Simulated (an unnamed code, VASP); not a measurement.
One calculation of Ta3AlN4, two programs

The input INCAR:

```
SYSTEM = Ta3AlN4
ALGO     = Normal         ! electronic algorithm
EDIFF    = 1E-6           ! SCF threshold, eV
EDIFFG   = -0.04          ! ionic threshold
ENCUT    = 600            ! plane-wave cutoff, eV
GGA      = PE             ! functional
IBRION   = 2              ! ionic algorithm
ISIF     = 3              ! what is computed and relaxed
ISMEAR   = 0              ! smearing method
LASPH    = .TRUE.         ! aspherical terms in the spheres
LCHARG   = .FALSE.        ! write CHGCAR
LREAL    = .FALSE.        ! projectors in reciprocal space
LWAVE    = .FALSE.        ! write WAVECAR
NELM     = 60             ! most SCF steps
NSW      = 90             ! ionic steps
PREC     = Accurate       ! precision mode
SIGMA    = 0.1            ! smearing width, eV
```

Contents of KPOINTS:

```
k-points
0
G
  6 6 6
  0 0 0
```

POSCAR

```
Ta3AlN4
1.0
   -2.3739761300      2.3739761300      4.7479522600
    2.3739761300     -2.3739761300      4.7479522600
    2.3739761300      2.3739761300     -4.7479522600
Ta Al N
3 1 4
Direct
    0.7500000000      0.2500000000      0.5000000000
    0.5000000000      0.5000000000      0.0000000000
    0.2500000000      0.7500000000      0.5000000000
    0.0000000000      0.0000000000      0.0000000000
    0.0000000000      0.5000000000      0.5000000000
    0.7500000000      0.7500000000      0.0000000000
    0.5000000000      0.0000000000      0.5000000000
    0.2500000000      0.2500000000      0.0000000000
```

Input for the unnamed code:

```yaml
crystal:
  lattice:
    - [-2.37397613, 2.37397613, 4.74795226]
    - [2.37397613, -2.37397613, 4.74795226]
    - [2.37397613, 2.37397613, -4.74795226]
  atoms:
    - { symbol: Ta, position: [0.75, 0.25, 0.5] }
    - { symbol: Ta, position: [0.5, 0.5, 0.0] }
    - { symbol: Ta, position: [0.25, 0.75, 0.5] }
    - { symbol: Al, position: [0.0, 0.0, 0.0] }
    - { symbol: "N", position: [0.0, 0.5, 0.5] }
    - { symbol: "N", position: [0.75, 0.75, 0.0] }
    - { symbol: "N", position: [0.5, 0.0, 0.5] }
    - { symbol: "N", position: [0.25, 0.25, 0.0] }
basis:
  ecutwfc: 420
kpoints:
  mp_grid: { grid: [6, 6, 6] }
hamiltonian:
  xc: pbe
scf:
  occupations: { method: gaussian, width: 0.1 }
  lower_state_search: "off"
output:
  forces: true
  stress: true
  eigenvalues: true
relax:
  adjacent_minimum: "off"
  f_tol: 0.04
  max_steps: 70
  cell: { stress_tol: 0.4 }
```

Alike in both runs: task relaxation of cell and atoms; functional PBE; k mesh 6 × 6 × 6; occupations gaussian, width 0.1 eV; no spin polarisation.

|  | VASP | unnamed code |
| --- | --- | --- |
| version | VASP 6.6.1 | unnamed code |
| potentials or method | VASP PAW PBE potentials, release 64 (Ta_pv, Al, N), cutoff 600 eV | scalar-relativistic, plane waves, PAW |
| valence electrons in the cell | 56 | 62 |

|  | VASP | unnamed code | unnamed code less VASP |
| --- | --- | --- | --- |
| gap on the k mesh at the Fermi level, each at its own relaxed structure (eV) | none | none | - |
| relaxed volume (Å³/atom) | 10.41 | 10.39 | -0.017 |
| relaxed cell length with the largest relative difference (Å) | 5.338 | 5.340 | +0.0015 |

A gap of «none» marks a metal or a gap that the smearing closes. VASP's potentials hold 56 valence electrons a cell and the unnamed code's 62, so a difference there can come from the potentials and not from the codes.

Neither program's run includes spin-orbit coupling. Noted on VASP's run: the volume moved by over 15 %.

Cost of the runs:

- unnamed code: 129 s of wall time on 1 thread of an Intel Xeon at 2.5 GHz (Skylake/Cascade Lake), started by `dft run input.yaml --threads 1 --pin off --max-ram 2560MiB --backend cpu --events-out ev --progress --plain --runs-dir out`.

Each run was timed once on a host shared with other jobs, which can slow it. The unnamed code's time covers its whole relaxation, of 9 steps. The unnamed code was a development build. These times show the scale of the cost.
